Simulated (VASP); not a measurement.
# Au (Pm-3m) in VASP: a series of runs

The runs below take Au through electric field gradients, with PBE.

Everything below comes from runs of VASP 6.6.1. Logs are shortened: lines on timing, memory, paths and dates and some standing lists are left out, and cuts for length are marked.

### Step 1. The cell of the first run

It takes space group Pm-3m (No. 221, cubic). The conventional cell has a = 2.692 Å, b = 2.692 Å, c = 2.692 Å, α = 90.00°, β = 90.00°, γ = 90.00°. Within 3.5 Å of Au (site symmetry m-3m) lie 6 Au at 2.69 Å.

### Step 2. Electric field gradients, PBE (volume scaled by 0.9405)

INCAR reads:

```
PREC = Accurate
ENCUT = 400
EDIFF = 1E-8
ISMEAR = -1
SIGMA = 0.08
LREAL = False
LASPH = True
NELM = 120
ALGO = Normal
ISIF = 2
LWAVE = False
LCHARG = False
GGA = PE
LEFG = True
NBANDS = 12
GGA_COMPAT = False
```

KPOINTS reads:

```
Automatic mesh
0
Gamma
  12 12 12
```

POSCAR reads:

```
Au
1.0
    2.6922198243      0.0000000000      0.0000000000
    0.0000000000      2.6922198243      0.0000000000
    0.0000000000      0.0000000000      2.6922198243
Au
1
Direct
    0.0000000000      0.0000000000      0.0000000000
```

Potentials or basis: VASP PAW PBE potentials, release 64 (Au).

Launch:

```sh
$ cat potpaw_PBE.64/Au/POTCAR > POTCAR
$ mpirun -np 1 vasp_std > vasp.out
```

OUTCAR:

```text
PREC = Accurate
   ENCUT = 400
   EDIFF = 1E-8
   ISMEAR = -1
   LREAL = False
   LASPH = True
   NELM = 120
   ISIF = 2
   GGA = PE

 ion  position               nearest neighbor table
   1  0.000  0.000  0.000-

  LATTYP: Found a simple cubic cell.
 ALAT       =     2.6922198243

  Lattice vectors:

 A1 = (   2.6922198243,   0.0000000000,   0.0000000000)
 A2 = (   0.0000000000,   2.6922198243,   0.0000000000)
 A3 = (   0.0000000000,   0.0000000000,   2.6922198243)

Analysis of symmetry for initial positions (statically):
=====================================================================
 Subroutine PRICEL returns:
 Original cell was already a primitive cell.

 Routine SETGRP: Setting up the symmetry group for a
 simple cubic supercell.

 Subroutine GETGRP returns: Found 48 space group operations
 (whereof 48 operations were pure point group operations)
 out of a pool of 48 trial point group operations.

The static configuration has the point symmetry O_h .

Analysis of symmetry for dynamics (positions and initial velocities):
=====================================================================
 Subroutine PRICEL returns:
 Original cell was already a primitive cell.

 Routine SETGRP: Setting up the symmetry group for a
 simple cubic supercell.

 Subroutine GETGRP returns: Found 48 space group operations
 (whereof 48 operations were pure point group operations)
 out of a pool of 48 trial point group operations.

The dynamic configuration has the point symmetry O_h .

 Subroutine INISYM returns: Found 48 space group operations
 (whereof 48 operations are pure point group operations),
 and found     1 'primitive' translations

----------------------------------------------------------------------------------------

                                     Primitive cell

  volume of cell :      19.5133

  direct lattice vectors                    reciprocal lattice vectors
     2.692219824  0.000000000  0.000000000     0.371440694  0.000000000  0.000000000
     0.000000000  2.692219824  0.000000000     0.000000000  0.371440694  0.000000000
     0.000000000  0.000000000  2.692219824     0.000000000  0.000000000  0.371440694

  length of vectors
     2.692219824  2.692219824  2.692219824     0.371440694  0.371440694  0.371440694

  position of ions in fractional coordinates (direct lattice)
     0.000000000  0.000000000  0.000000000

  ion indices of the primitive-cell ions
   primitive index   ion index
                 1           1

----------------------------------------------------------------------------------------

 KPOINTS: Automatic mesh

Automatic generation of k-mesh.
 Grid dimensions read from file:
 generate k-points for:   12   12   12

 Generating k-lattice:

  Cartesian coordinates                     Fractional coordinates (reciprocal lattice)
     0.030953391  0.000000000  0.000000000     0.083333333  0.000000000  0.000000000
     0.000000000  0.030953391  0.000000000     0.000000000  0.083333333  0.000000000
     0.000000000  0.000000000  0.030953391     0.000000000  0.000000000  0.083333333

  Length of vectors
     0.030953391  0.030953391  0.030953391

  Shift w.r.t. Gamma in fractional coordinates (k-lattice)
     0.000000000  0.000000000  0.000000000

 Subroutine IBZKPT returns following result:
 ===========================================

 Found     84 irreducible k-points:

 Following reciprocal coordinates:
            Coordinates               Weight
  0.000000  0.000000  0.000000      1.000000
  0.083333  0.000000  0.000000      6.000000
  0.166667  0.000000  0.000000      6.000000
  0.250000  0.000000  0.000000      6.000000
  0.333333  0.000000  0.000000      6.000000
  0.416667  0.000000  0.000000      6.000000
[... 16 lines left out ...]
  0.333333  0.333333  0.000000     12.000000
  0.416667  0.333333  0.000000     24.000000
 [... further k-points ...]
   k-points           NKPTS =     84   k-points in BZ     NKDIM =     84   number of bands    NBANDS=     12
   number of dos      NEDOS =    301   number of ions     NIONS =      1
   total plane-waves  NPLWV =   5832
   dimension x,y,z NGX =    18 NGY =   18 NGZ =   18
   dimension x,y,z NGXF=    36 NGYF=   36 NGZF=   36
   ions per type =               1
   NGX,Y,Z   is equivalent  to a cutoff of  11.12, 11.12, 11.12 a.u.
   NGXF,Y,Z  is equivalent  to a cutoff of  22.23, 22.23, 22.23 a.u.
 SYSTEM =  unknown system
   PREC   = accura    normal or accurate (medium, high low for compatibility)
   ISTART =      0    job   : 0-new  1-cont  2-samecut
   ICHARG =      2    charge: 1-file 2-atom 10-const
   ISPIN  =      1    spin polarized calculation?
   LNONCOLLINEAR =      F non collinear calculations
   LSORBIT =      F    spin-orbit coupling
   LASPH  =      T    aspherical Exc in radial PAW
   ENCUT  =  400.0 eV  29.40 Ry    5.42 a.u.   4.39  4.39  4.39*2*pi/ulx,y,z
   NELM   =    120;   NELMIN=  2; NELMDL= -5     # of ELM steps
   EDIFF  = 0.1E-07   stopping-criterion for ELM
   LREAL  =      F    real-space projection
   EDIFFG = 0.1E-06   stopping-criterion for IOM
   NSW    =      0    number of steps for IOM
   IBRION =     -1    ionic relax: 0-MD 1-quasi-New 2-CG
   NFREE  =      0    steps in history (QN), initial steepest desc. (CG)
   ISIF   =      2    stress and relaxation
   ISYM   =      2    0-nonsym 1-usesym 2-fastsym
   POTIM  = 0.5000    time-step for ionic-motion
   TEBEG  =    0.0;   TEEND  =   0.0 temperature during run
   PSTRESS=    0.0 pullay stress
   NELECT =      11.0000    total number of electrons
   NUPDOWN=      -1.0000    fix difference up-down
   EMIN   =  10.00;   EMAX   =-10.00  energy-range for DOS
   EFERMI =   0.00;   METHOD = LEGACY
   ISMEAR =    -1;   SIGMA  =   0.08  broadening in eV -4-tet -1-fermi 0-gaus
   EFERMI_NEDOS =   21; number of points for ismear=-14 and -15
   IALGO  =     38    algorithm
   IMIX   =      4    mixing-type and parameters
     AMIX     =   0.40;   BMIX     =  1.00
     AMIX_MAG =   1.60;   BMIX_MAG =  1.00
  volume/ion in A,a.u.               =      19.51       131.68
  Fermi-wavevector in a.u.,A,eV,Ry     =   1.352369  2.555607 24.883721  1.828902
  Thomas-Fermi vector in A             =   2.479713
   LORBIT       =      0    0 simple, 1 ext, 2 COOP (PROOUT), +10 PAW based schemes
   GGA     = PE    functional components
   LHFCALC =     F    Hartree Fock is set to
   AEXX    =    0.0000 exact exchange contribution
   IVDW    =     0    specifies the selected vdW correction
   LEPSILON=     F    determine dielectric tensor
   LRPA    =     F    only Hartree local field effects (RPA)
 non-spin polarized calculation
  energy-cutoff  :      400.00
  volume of cell :       19.51
 maximum number of plane-waves:       368
 NGX is ok and might be reduce to    18
   NGX =  9   NGY =  9   NGZ =  9

 number of electron      11.0000005 magnetization

 Free energy of the ion-electron system (eV)
  ---------------------------------------------------
  ext. energy  EPLUGINS =         0.00000000
  ---------------------------------------------------
  free energy    TOTEN  =        -2.99731664 eV

  energy without entropy =       -2.99000552  energy(sigma->0) =       -2.99366108

 E-fermi :   7.1116     XC(G=0): -11.7817

 val. band max:        7.0399969241   @ k =   0.5000   0.5000   0.5000
 cond. band min:       7.1794594495   @ k =   0.4167   0.1667   0.1667
 fundamental gap:      0.1394625253
 Fermi energy:         7.1115878598

 k-point     1 :       0.0000    0.0000    0.0000
  band No.  band energies     occupation
      1      -1.1600      2.00000
      2       1.0687      2.00000
      3       1.0687      2.00000
      4       5.6756      2.00000
      5       5.6756      2.00000
      6       5.6756      2.00000
      7      21.2988      0.00000
      8      21.2988      0.00000
      9      21.2988      0.00000
     10      26.4158      0.00000
     11      28.9222      0.00000
     12      28.9222      0.00000

 k-point     2 :       0.0833    0.0000    0.0000
  band No.  band energies     occupation
      1      -0.9836      2.00000
      2       1.0966      2.00000
      3       1.2132      2.00000
      4       5.5515      2.00000
      5       5.5515      2.00000
      6       5.6856      2.00000
      7      19.9614      0.00000
      8      21.5937      0.00000
      9      21.5937      0.00000
     10      27.1077      0.00000
     11      28.2528      0.00000
     12      29.7976      0.00000
[... 316 lines left out ...]
 k-point    24 :       0.4167    0.3333    0.0000
  band No.  band energies     occupation
      1       1.6163      2.00000
      2       1.7653      2.00000
      3       4.3822      2.00000
      4       4.6827      2.00000
      5       4.9003      2.00000
      6       7.6770      0.00170
      7      12.2257      0.00000
      8      17.1332      0.00000
      9      21.2683      0.00000
     10      27.0508      0.00000
     11      29.5942      0.00000
     12      29.9470      0.00000

 [... further k-points ...]

------------------------ aborting loop because EDIFF is reached ----------------------------------------

  FORCE on cell =-STRESS in cart. coord.  units (eV):
  Direction    XX          YY          ZZ          XY          YZ          ZX
  --------------------------------------------------------------------------------------
  -------------------------------------------------------------------------------------
  Total        0.9053018      0.9053018      0.9053018      0.0000000      0.0000000      0.0000000
  in kB       74.3314181     74.3314181     74.3314181      0.0000000      0.0000000      0.0000000
  external PRESSURE =      74.3314181 kB  Pullay stress =       0.0000000 kB

 VOLUME and BASIS-vectors are now :
 -----------------------------------------------------------------------------
  energy-cutoff  :      400.00
  volume of cell :       19.51
      direct lattice vectors                 reciprocal lattice vectors
     2.692219824  0.000000000  0.000000000     0.371440694  0.000000000  0.000000000
     0.000000000  2.692219824  0.000000000     0.000000000  0.371440694  0.000000000
     0.000000000  0.000000000  2.692219824     0.000000000  0.000000000  0.371440694

 POSITION                                       TOTAL-FORCE (eV/Angst)
 -----------------------------------------------------------------------------------
      0.00000      0.00000      0.00000         0.000000      0.000000      0.000000
 -----------------------------------------------------------------------------------
    total drift:                               -0.000000      0.000000     -0.000000

  FREE ENERGIE OF THE ION-ELECTRON SYSTEM (eV)
  ---------------------------------------------------
  free  energy   TOTEN  =        -2.9973166399 eV

  energy  without entropy=       -2.9900055219  energy(sigma->0) =       -2.99366108

 Electric field gradients (V/A^2)
---------------------------------------------------------------------
 ion       V_xx      V_yy      V_zz      V_xy      V_xz      V_yz
---------------------------------------------------------------------
   1       0.000     0.000     0.000    -0.000     0.000     0.000
---------------------------------------------------------------------

 Electric field gradients after diagonalization (V/A^2)
 (convention: |V_zz| > |V_xx| > |V_yy|)
----------------------------------------------------------------------
 ion       V_xx      V_yy      V_zz     asymmetry (V_yy - V_xx)/ V_zz
----------------------------------------------------------------------
   1       0.000     0.000     0.000      -0.158
----------------------------------------------------------------------

           NMR quadrupolar parameters

 Cq : quadrupolar parameter    Cq=e*Q*V_zz/h
 eta: asymmetry parameters     (V_yy - V_xx)/ V_zz
 Q  : nuclear electric quadrupole moment in mb (millibarn)
----------------------------------------------------------------------
 ion       Cq(MHz)       eta       Q (mb)
----------------------------------------------------------------------
   1       0.000      -0.158       1.000
----------------------------------------------------------------------
```

Run time: 5.5 s. Hardware: 1 thread of AMD EPYC 9R45 (Zen 5), shared host; peak memory 0.09 GiB.

What came out:

```yaml
Free_energy: -2.9973 eV
Pressure: 7.4 GPa
```

Caveat: without QUAD_EFG the Cq values of the log hold for a quadrupole moment of 1 mb, not for the nuclei; spin-orbit coupling is left out, which moves the levels of the heavy elements.

### Step 3. Electric field gradients, PBE (volume scaled by 0.9405)

INCAR reads:

```
SYSTEM = Au
PREC = Accurate
ENCUT = 520
EDIFF = 1E-8
ISMEAR = -1
SIGMA = 0.08
LREAL = .FALSE.
LASPH = .TRUE.
NELM = 100
ALGO = Normal
ISIF = 2
LWAVE = .FALSE.
LCHARG = .FALSE.
GGA = PE
LEFG = .TRUE.
NBANDS = 12
```

KPOINTS reads:

```
Automatic mesh
0
G
  12 12 12
  0 0 0
```

POSCAR is that of step 2.

Potentials or basis: VASP PAW PBE potentials, release 64 (Au).

Launch:

```sh
$ cat potpaw_PBE.64/Au/POTCAR > POTCAR
$ mpirun -np 1 vasp_std > vasp.out
```

OUTCAR:

```text
SYSTEM = Au
   PREC = Accurate
   ENCUT = 520
   EDIFF = 1E-8
   ISMEAR = -1
   LREAL = .FALSE.
   LASPH = .TRUE.
   NELM = 100
   ISIF = 2
   GGA = PE

 ion  position               nearest neighbor table
   1  0.000  0.000  0.000-

  LATTYP: Found a simple cubic cell.
 ALAT       =     2.6922198243

  Lattice vectors:

 A1 = (   2.6922198243,   0.0000000000,   0.0000000000)
 A2 = (   0.0000000000,   2.6922198243,   0.0000000000)
 A3 = (   0.0000000000,   0.0000000000,   2.6922198243)

[... 563 lines left out ...]
    total drift:                                0.000000      0.000000      0.000000

  FREE ENERGIE OF THE ION-ELECTRON SYSTEM (eV)
  ---------------------------------------------------
  free  energy   TOTEN  =        -2.9972515460 eV

  energy  without entropy=       -2.9899426021  energy(sigma->0) =       -2.99359707

 Electric field gradients (V/A^2)
---------------------------------------------------------------------
 ion       V_xx      V_yy      V_zz      V_xy      V_xz      V_yz
---------------------------------------------------------------------
   1      -0.000    -0.000    -0.000    -0.000    -0.000    -0.000
---------------------------------------------------------------------

 Electric field gradients after diagonalization (V/A^2)
 (convention: |V_zz| > |V_xx| > |V_yy|)
----------------------------------------------------------------------
 ion       V_xx      V_yy      V_zz     asymmetry (V_yy - V_xx)/ V_zz
----------------------------------------------------------------------
   1      -0.000    -0.000    -0.000      -0.099
----------------------------------------------------------------------

           NMR quadrupolar parameters

 Cq : quadrupolar parameter    Cq=e*Q*V_zz/h
 eta: asymmetry parameters     (V_yy - V_xx)/ V_zz
 Q  : nuclear electric quadrupole moment in mb (millibarn)
----------------------------------------------------------------------
 ion       Cq(MHz)       eta       Q (mb)
----------------------------------------------------------------------
   1      -0.000      -0.099       1.000
----------------------------------------------------------------------
```

Wall time 22 s (1 thread of Intel Xeon 8259CL, shared host); peak memory 0.13 GiB.

Results:

```
Free energy : -2.9973 eV
Pressure    : 7.4 GPa
```

Caveat: without QUAD_EFG the Cq values of the log hold for a quadrupole moment of 1 mb, not for the nuclei; spin-orbit coupling is left out, which moves the levels of the heavy elements.

[end of part 1 of 2]
